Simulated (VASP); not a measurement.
# AlRu (P4/mmm) in VASP: further runs

AlRu is run at these levels: r2SCAN; tasks: single point.

Everything below comes from runs of VASP 6.6.1. Logs are shortened: lines on timing, memory, paths and dates and some standing lists are left out, and cuts for length are marked.

## 1. The cell of the first run

Symmetry: P4/mmm, No. 123, tetragonal system. The conventional cell has a = 2.983 Å, b = 2.983 Å, c = 2.893 Å, α = 90.00°, β = 90.00°, γ = 90.00°. Within 3.4 Å of Al (site symmetry 4/mmm) lie 8 Ru at 2.56 Å and 6 Al at 2.89 to 2.98 Å. Within 3.4 Å of Ru (site symmetry 4/mmm) lie 8 Al at 2.56 Å and 6 Ru at 2.89 to 2.98 Å.

## 2. Single point, r2SCAN (strain -0.0300 x Voigt [0, 1, 0, 0, 0, 0])

Contents of POSCAR:

```
AlRu
1.0
    2.9826244058      0.0000000000      0.0000000000
    0.0000000000      2.8931456736      0.0000000000
    0.0000000000      0.0000000000      2.9826244058
Al Ru
1 1
Direct
    0.0000000000      0.0000000000      0.0000000000
    0.5000000000      0.5000000000      0.5000000000
```

Contents of INCAR.step1:

```
PREC     = Accurate       # precision mode
ENCUT    = 520            # plane-wave cutoff, eV
ISMEAR   = 0              # smearing method
SIGMA    = 0.15           # smearing width, eV
LREAL    = F              # projectors in reciprocal space
LASPH    = T              # aspherical terms in the spheres
NELM     = 80             # most SCF steps
NBANDS   = 16             # bands
GGA      = PE             # functional
ALGO     = Normal         # electronic algorithm
EDIFF    = 1E-4           # SCF threshold, eV
LWAVE    = T              # write WAVECAR
LCHARG   = F              # write CHGCAR
```

Contents of INCAR.step2:

```
PREC     = Accurate       # precision mode
ENCUT    = 520            # plane-wave cutoff, eV
EDIFF    = 1E-6           # SCF threshold, eV
ISMEAR   = 0              # smearing method
SIGMA    = 0.15           # smearing width, eV
LREAL    = F              # projectors in reciprocal space
LASPH    = T              # aspherical terms in the spheres
NELM     = 80             # most SCF steps
ALGO     = Normal         # electronic algorithm
ISIF     = 2              # what is computed and relaxed
LWAVE    = F              # write WAVECAR
LCHARG   = T              # write CHGCAR
METAGGA  = R2SCAN         # meta-GGA
LMIXTAU  = T            
LELF     = T              # ELF
LVHAR    = T            
NBANDS   = 16             # bands
ISTART   = 1
```

Contents of KPOINTS:

```
Automatic mesh
0
Gamma
  20 20 20
```

Potentials or basis: VASP PAW PBE potentials, release 64 (Al, Ru_pv).

Launch:

```
$ cat potpaw_PBE.64/Al/POTCAR potpaw_PBE.64/Ru_pv/POTCAR > POTCAR
$ cp INCAR.step1 INCAR
$ mpirun -np 1 vasp_std > vasp.out
$ cp INCAR.step2 INCAR
$ mpirun -np 1 vasp_std > vasp.out
```

OUTCAR:

```text
PREC = Accurate
   ENCUT = 520
   EDIFF = 1E-6
   ISMEAR = 0
   LREAL = F
   LASPH = T
   NELM = 80
   ISIF = 2
   METAGGA = R2SCAN
   ISTART = 1

 ion  position               nearest neighbor table
   1  0.000  0.000  0.000-   2 2.56   2 2.56   2 2.56   2 2.56   2 2.56   2 2.56   2 2.56   2 2.56

   2  0.500  0.500  0.500-   1 2.56   1 2.56   1 2.56   1 2.56   1 2.56   1 2.56   1 2.56   1 2.56

  LATTYP: Found a simple tetragonal cell.
 ALAT       =     2.9826244058
 C/A-ratio  =     0.9700000000

  Lattice vectors:

 A1 = (  -2.9826244058,   0.0000000000,   0.0000000000)
 A2 = (   0.0000000000,   0.0000000000,   2.9826244058)
 A3 = (   0.0000000000,   2.8931456736,   0.0000000000)

Analysis of symmetry for initial positions (statically):
=====================================================================
 Subroutine PRICEL returns:
 Original cell was already a primitive cell.

 Routine SETGRP: Setting up the symmetry group for a
 simple tetragonal supercell.

 Subroutine GETGRP returns: Found 16 space group operations
 (whereof 16 operations were pure point group operations)
 out of a pool of 16 trial point group operations.

The static configuration has the point symmetry D_4h.

Analysis of symmetry for dynamics (positions and initial velocities):
=====================================================================
 Subroutine PRICEL returns:
 Original cell was already a primitive cell.

 Routine SETGRP: Setting up the symmetry group for a
 simple tetragonal supercell.

 Subroutine GETGRP returns: Found 16 space group operations
 (whereof 16 operations were pure point group operations)
 out of a pool of 16 trial point group operations.

The dynamic configuration has the point symmetry D_4h.

 Subroutine INISYM returns: Found 16 space group operations
 (whereof 16 operations are pure point group operations),
 and found     1 'primitive' translations

----------------------------------------------------------------------------------------

                                     Primitive cell

  volume of cell :      25.7376

  direct lattice vectors                    reciprocal lattice vectors
     2.982624406  0.000000000  0.000000000     0.335275202  0.000000000  0.000000000
     0.000000000  2.893145674  0.000000000     0.000000000  0.345644538  0.000000000
     0.000000000  0.000000000  2.982624406     0.000000000  0.000000000  0.335275202

  length of vectors
     2.982624406  2.893145674  2.982624406     0.335275202  0.345644538  0.335275202

  position of ions in fractional coordinates (direct lattice)
     0.000000000  0.000000000  0.000000000
     0.500000000  0.500000000  0.500000000

  ion indices of the primitive-cell ions
   primitive index   ion index
                 1           1
                 2           2

----------------------------------------------------------------------------------------

 KPOINTS: Automatic mesh

Automatic generation of k-mesh.
 Grid dimensions read from file:
 generate k-points for:   20   20   20

 Generating k-lattice:

  Cartesian coordinates                     Fractional coordinates (reciprocal lattice)
     0.016763760  0.000000000  0.000000000     0.050000000  0.000000000  0.000000000
     0.000000000  0.017282227  0.000000000     0.000000000  0.050000000  0.000000000
     0.000000000  0.000000000  0.016763760     0.000000000  0.000000000  0.050000000

  Length of vectors
     0.016763760  0.017282227  0.016763760

  Shift w.r.t. Gamma in fractional coordinates (k-lattice)
     0.000000000  0.000000000  0.000000000

 Subroutine IBZKPT returns following result:
 ===========================================

 Found    726 irreducible k-points:

 Following reciprocal coordinates:
            Coordinates               Weight
  0.000000  0.000000  0.000000      1.000000
  0.050000  0.000000  0.000000      4.000000
  0.100000  0.000000  0.000000      4.000000
  0.150000  0.000000  0.000000      4.000000
  0.200000  0.000000  0.000000      4.000000
  0.250000  0.000000  0.000000      4.000000
[... 16 lines left out ...]
  0.000000  0.100000  0.000000      2.000000
  0.050000  0.100000  0.000000      8.000000
 [... further k-points ...]
   k-points           NKPTS =    726   k-points in BZ     NKDIM =    726   number of bands    NBANDS=     16
   number of dos      NEDOS =    301   number of ions     NIONS =      2
   total plane-waves  NPLWV =  13824
   dimension x,y,z NGX =    24 NGY =   24 NGZ =   24
   dimension x,y,z NGXF=    48 NGYF=   48 NGZF=   48
   ions per type =               1   1
   NGX,Y,Z   is equivalent  to a cutoff of  13.38, 13.79, 13.38 a.u.
   NGXF,Y,Z  is equivalent  to a cutoff of  26.75, 27.58, 26.75 a.u.
 SYSTEM =  unknown system
   PREC   = accura    normal or accurate (medium, high low for compatibility)
   ISTART =      1    job   : 0-new  1-cont  2-samecut
   ICHARG =      0    charge: 1-file 2-atom 10-const
   ISPIN  =      1    spin polarized calculation?
   LNONCOLLINEAR =      F non collinear calculations
   LSORBIT =      F    spin-orbit coupling
   LASPH  =      T    aspherical Exc in radial PAW
   ENCUT  =  520.0 eV  38.22 Ry    6.18 a.u.   5.55  5.38  5.55*2*pi/ulx,y,z
   NELM   =     80;   NELMIN=  2; NELMDL=  0     # of ELM steps
   EDIFF  = 0.1E-05   stopping-criterion for ELM
   LREAL  =      F    real-space projection
[... 7 lines left out ...]
   TEBEG  =    0.0;   TEEND  =   0.0 temperature during run
   PSTRESS=    0.0 pullay stress
   NELECT =      17.0000    total number of electrons
   NUPDOWN=      -1.0000    fix difference up-down
   EMIN   =  10.00;   EMAX   =-10.00  energy-range for DOS
   EFERMI =   0.00;   METHOD = LEGACY
   ISMEAR =     0;   SIGMA  =   0.15  broadening in eV -4-tet -1-fermi 0-gaus
   EFERMI_NEDOS =   21; number of points for ismear=-14 and -15
   IALGO  =     38    algorithm
   IMIX   =      4    mixing-type and parameters
     AMIX     =   0.40;   BMIX     =  1.00
     AMIX_MAG =   1.60;   BMIX_MAG =  1.00
  volume/ion in A,a.u.               =      12.87        86.84
  Fermi-wavevector in a.u.,A,eV,Ry     =   1.425724  2.694227 27.656395  2.032688
  Thomas-Fermi vector in A             =   2.546077
   LORBIT       =      0    0 simple, 1 ext, 2 COOP (PROOUT), +10 PAW based schemes
   METAGGA = R2SCAN    functional components
   LHFCALC =     F    Hartree Fock is set to
   AEXX    =    0.0000 exact exchange contribution
   IVDW    =     0    specifies the selected vdW correction
   LEPSILON=     F    determine dielectric tensor
   LRPA    =     F    only Hartree local field effects (RPA)
 non-spin polarized calculation
 Gauss-broadening in eV      SIGMA  =   0.15
  energy-cutoff  :      520.00
  volume of cell :       25.74
 maximum number of plane-waves:       723
 NGX is ok and might be reduce to    24

 number of electron      16.9999999 magnetization

 Free energy of the ion-electron system (eV)
  ---------------------------------------------------
  ext. energy  EPLUGINS =         0.00000000
  ---------------------------------------------------
  free energy    TOTEN  =       -33.58929535 eV

  energy without entropy =      -33.57256144  energy(sigma->0) =      -33.58092839

 E-fermi :  11.1391     XC(G=0): -13.8384

 val. band max:       11.1379207097   @ k =   0.3500   0.1000   0.1000
 cond. band min:      11.1400266721   @ k =   0.4500   0.1500   0.0000
 fundamental gap:      0.0021059624
 Fermi energy:        11.1391207491

 k-point     1 :       0.0000    0.0000    0.0000
  band No.  band energies     occupation
      1     -31.9667      2.00000
      2     -31.9667      2.00000
      3     -31.9216      2.00000
      4       0.7235      2.00000
      5       7.2142      2.00000
      6       7.2200      2.00000
[... 8 lines left out ...]
     15      22.9159      0.00000
     16      28.4363      0.00000

 k-point     2 :       0.0500    0.0000    0.0000
  band No.  band energies     occupation
      1     -31.9727      2.00000
      2     -31.9662      2.00000
      3     -31.9211      2.00000
      4       0.7754      2.00000
      5       7.2316      2.00000
      6       7.2375      2.00000
[... 8 lines left out ...]
     15      23.1015      0.00000
     16      28.5680      0.00000

 k-point     3 :       0.1000    0.0000    0.0000
  band No.  band energies     occupation
      1     -31.9903      2.00000
      2     -31.9647      2.00000
      3     -31.9196      2.00000
      4       0.9299      2.00000
      5       7.2743      2.00000
      6       7.2917      2.00000
[... 8 lines left out ...]
     15      23.6188      0.00000
     16      28.9773      0.00000

 k-point     4 :       0.1500    0.0000    0.0000
  band No.  band energies     occupation
      1     -32.0176      2.00000
      2     -31.9623      2.00000
      3     -31.9174      2.00000
      4       1.1833      2.00000
      5       7.3214      2.00000
      6       7.3792      2.00000
[... 8 lines left out ...]
     15      24.2083      0.00000
     16      29.6876      0.00000
[... 324 lines left out ...]
 k-point    22 :       0.5000    0.0500    0.0000
  band No.  band energies     occupation
      1     -32.2096      2.00000
      2     -31.9448      2.00000
      3     -31.9091      2.00000
      4       4.8061      2.00000
      5       5.2403      2.00000
      6       8.1298      2.00000
[... 8 lines left out ...]
     15      24.8895      0.00000
     16      24.9537      0.00000

 k-point    23 :       0.0000    0.1000    0.0000
  band No.  band energies     occupation
      1     -31.9639      2.00000
      2     -31.9639      2.00000
      3     -31.9531      2.00000
      4       0.9410      2.00000
      5       7.2988      2.00000
      6       7.3180      2.00000
[... 8 lines left out ...]
     15      23.5418      0.00000
     16      29.1822      0.00000

 k-point    24 :       0.0500    0.1000    0.0000
  band No.  band energies     occupation
      1     -31.9699      2.00000
      2     -31.9634      2.00000
      3     -31.9525      2.00000
      4       0.9921      2.00000
      5       7.3159      2.00000
      6       7.3372      2.00000
[... 8 lines left out ...]
     15      23.5953      0.00000
     16      29.2813      0.00000

 [... further k-points ...]

------------------------ aborting loop because EDIFF is reached ----------------------------------------

  FORCE on cell =-STRESS in cart. coord.  units (eV):
  Direction    XX          YY          ZZ          XY          YZ          ZX
  --------------------------------------------------------------------------------------
  -------------------------------------------------------------------------------------
  Total        0.8591633      1.8862436      0.8591633      0.0000000      0.0000000      0.0000000
  in kB       53.4833828    117.4196872     53.4833828      0.0000000      0.0000000      0.0000000
  external PRESSURE =      74.7954843 kB  Pullay stress =       0.0000000 kB

 VOLUME and BASIS-vectors are now :
 -----------------------------------------------------------------------------
  energy-cutoff  :      520.00
  volume of cell :       25.74
      direct lattice vectors                 reciprocal lattice vectors
     2.982624406  0.000000000  0.000000000     0.335275202  0.000000000  0.000000000
     0.000000000  2.893145674  0.000000000     0.000000000  0.345644538  0.000000000
     0.000000000  0.000000000  2.982624406     0.000000000  0.000000000  0.335275202

 POSITION                                       TOTAL-FORCE (eV/Angst)
 -----------------------------------------------------------------------------------
      0.00000      0.00000      0.00000         0.000000      0.000000      0.000000
      1.49131      1.44657      1.49131         0.000000      0.000000      0.000000
 -----------------------------------------------------------------------------------
    total drift:                                0.000000     -0.000000     -0.000000

  FREE ENERGIE OF THE ION-ELECTRON SYSTEM (eV)
  ---------------------------------------------------
  free  energy   TOTEN  =       -33.5892953463 eV

  energy  without entropy=      -33.5725614396  energy(sigma->0) =      -33.58092839
```

Run time: 3.8 min. Hardware: 1 thread of Intel Xeon 6975P-C (Granite Rapids), shared host; peak memory 0.39 GiB.

What came out:

```yaml
Free_energy: -33.5893 eV
Pressure: 7.5 GPa
Band_gap_on_the_k_mesh: zero (an odd number of electrons rules out a gap without spin polarisation)
```

Stress tensor (GPa, compression positive):
```
 5.35  0.00  0.00
 0.00 11.74  0.00
 0.00  0.00  5.35
```

Caveat: the cell differs from its parent crystal (strain -0.0300 x Voigt [0, 1, 0, 0, 0, 0]); the stress differs along the axes, from 5 to 12 GPa; the PAW data sets were made with another functional, which shifts forces and pressure a little.

## 3. Single point, r2SCAN (strain -0.0150 x Voigt [0, 1, 0, 0, 0, 0])

POSCAR: that of step 2 with these lines changed.

```diff
@@ -3,3 +3,3 @@
     2.9826244058      0.0000000000      0.0000000000
-    0.0000000000      2.8931456736      0.0000000000
+    0.0000000000      2.9378850397      0.0000000000
     0.0000000000      0.0000000000      2.9826244058
```

Contents of INCAR.step1:

```
SYSTEM = AlRu
ALGO     = Normal         ! electronic algorithm
EDIFF    = 1E-4           ! SCF threshold, eV
ENCUT    = 520            ! plane-wave cutoff, eV
GGA      = PE             ! functional
ISMEAR   = 0              ! smearing method
LASPH    = .TRUE.         ! aspherical terms in the spheres
LCHARG   = .FALSE.        ! write CHGCAR
LREAL    = .FALSE.        ! projectors in reciprocal space
LWAVE    = .TRUE.         ! write WAVECAR
NBANDS   = 16             ! bands
NELM     = 60             ! most SCF steps
PREC     = Accurate       ! precision mode
SIGMA    = 0.15           ! smearing width, eV
```

Contents of INCAR.step2:

```
SYSTEM = AlRu
ALGO     = Normal         ! electronic algorithm
EDIFF    = 1E-6           ! SCF threshold, eV
ENCUT    = 520            ! plane-wave cutoff, eV
ISIF     = 2              ! what is computed and relaxed
ISMEAR   = 0              ! smearing method
ISTART   = 1            
LASPH    = .TRUE.         ! aspherical terms in the spheres
LCHARG   = .FALSE.        ! write CHGCAR
LMIXTAU  = .TRUE.       
LREAL    = .FALSE.        ! projectors in reciprocal space
LWAVE    = .FALSE.        ! write WAVECAR
METAGGA  = R2SCAN         ! meta-GGA
NBANDS   = 16             ! bands
NELM     = 60             ! most SCF steps
PREC     = Accurate       ! precision mode
SIGMA    = 0.15           ! smearing width, eV
```

Contents of KPOINTS:

```
k-points
0
G
  20 20 20
  0 0 0
```

Potentials or basis: VASP PAW PBE potentials, release 64 (Al, Ru_pv).

Launch:

```
$ cat potpaw_PBE.64/Al/POTCAR potpaw_PBE.64/Ru_pv/POTCAR > POTCAR
$ cp INCAR.step1 INCAR
$ mpirun -np 1 vasp_std > vasp.out
$ cp INCAR.step2 INCAR
$ mpirun -np 1 vasp_std > vasp.out
```

OUTCAR:

```text
SYSTEM = AlRu
   EDIFF = 1E-6
   ENCUT = 520
   ISIF = 2
   ISMEAR = 0
   ISTART = 1
   LASPH = .TRUE.
   LREAL = .FALSE.
   METAGGA = R2SCAN
   NELM = 60
   PREC = Accurate

 ion  position               nearest neighbor table
   1  0.000  0.000  0.000-   2 2.57   2 2.57   2 2.57   2 2.57   2 2.57   2 2.57   2 2.57   2 2.57

   2  0.500  0.500  0.500-   1 2.57   1 2.57   1 2.57   1 2.57   1 2.57   1 2.57   1 2.57   1 2.57

  LATTYP: Found a simple tetragonal cell.
 ALAT       =     2.9826244058
 C/A-ratio  =     0.9850000000
[... 648 lines left out ...]

  FORCE on cell =-STRESS in cart. coord.  units (eV):
  Direction    XX          YY          ZZ          XY          YZ          ZX
  --------------------------------------------------------------------------------------
  -------------------------------------------------------------------------------------
  Total        0.4285929      0.9144808      0.4285929      0.0000000      0.0000000      0.0000000
  in kB       26.2738438     56.0600176     26.2738438      0.0000000      0.0000000      0.0000000
  external PRESSURE =      36.2025684 kB  Pullay stress =       0.0000000 kB

 VOLUME and BASIS-vectors are now :
 -----------------------------------------------------------------------------
  energy-cutoff  :      520.00
  volume of cell :       26.14
      direct lattice vectors                 reciprocal lattice vectors
     2.982624406  0.000000000  0.000000000     0.335275202  0.000000000  0.000000000
     0.000000000  2.937885040  0.000000000     0.000000000  0.340380916  0.000000000
     0.000000000  0.000000000  2.982624406     0.000000000  0.000000000  0.335275202

 POSITION                                       TOTAL-FORCE (eV/Angst)
 -----------------------------------------------------------------------------------
      0.00000      0.00000      0.00000         0.000000      0.000000      0.000000
      1.49131      1.46894      1.49131         0.000000      0.000000      0.000000
 -----------------------------------------------------------------------------------
    total drift:                                0.000000     -0.000000     -0.000000

  FREE ENERGIE OF THE ION-ELECTRON SYSTEM (eV)
  ---------------------------------------------------
  free  energy   TOTEN  =       -33.6108418791 eV

  energy  without entropy=      -33.5935514499  energy(sigma->0) =      -33.60219666
```

OSZICAR.step1:

```text
N       E                     dE             d eps       ncg     rms          rms(c)
DAV:   1     0.116799653048E+03    0.11680E+03   -0.91594E+03 23728   0.992E+02
DAV:   2    -0.130266387863E+02   -0.12983E+03   -0.12364E+03 27192   0.294E+02
DAV:   3    -0.149076676435E+02   -0.18810E+01   -0.18750E+01 30272   0.370E+01
DAV:   4    -0.149210881506E+02   -0.13421E-01   -0.13406E-01 28656   0.329E+00
DAV:   5    -0.149212698628E+02   -0.18171E-03   -0.18157E-03 28256   0.372E-01    0.129E+01
DAV:   6    -0.143214325667E+02    0.59984E+00   -0.22596E+00 24960   0.164E+01    0.242E+00
DAV:   7    -0.142564104323E+02    0.65022E-01   -0.16572E-01 24608   0.459E+00    0.219E+00
DAV:   8    -0.142413615496E+02    0.15049E-01   -0.16021E-02 27920   0.105E+00    0.193E-01
DAV:   9    -0.142411945184E+02    0.16703E-03   -0.30628E-04 28624   0.155E-01    0.129E-01
DAV:  10    -0.142411898341E+02    0.46843E-05   -0.20484E-05 14400   0.524E-02
   1 F= -.14241190E+02 E0= -.14232181E+02  d E =-.180181E-01
```

Wall time 3.8 min (1 thread of Intel Xeon 6975P-C (Granite Rapids), shared host); peak memory 0.39 GiB.

What came out:

- Free energy: -33.6108 eV
- Pressure: 3.6 GPa
- Band gap on the k mesh: zero (an odd number of electrons rules out a gap without spin polarisation)

Stress tensor (GPa, compression positive):
```
2.63 0.00 0.00
0.00 5.61 0.00
0.00 0.00 2.63
```

Caveat: the cell differs from its parent crystal (strain -0.0150 x Voigt [0, 1, 0, 0, 0, 0]); the cell stands under pressure; the PAW data sets were made with another functional, which shifts forces and pressure a little.
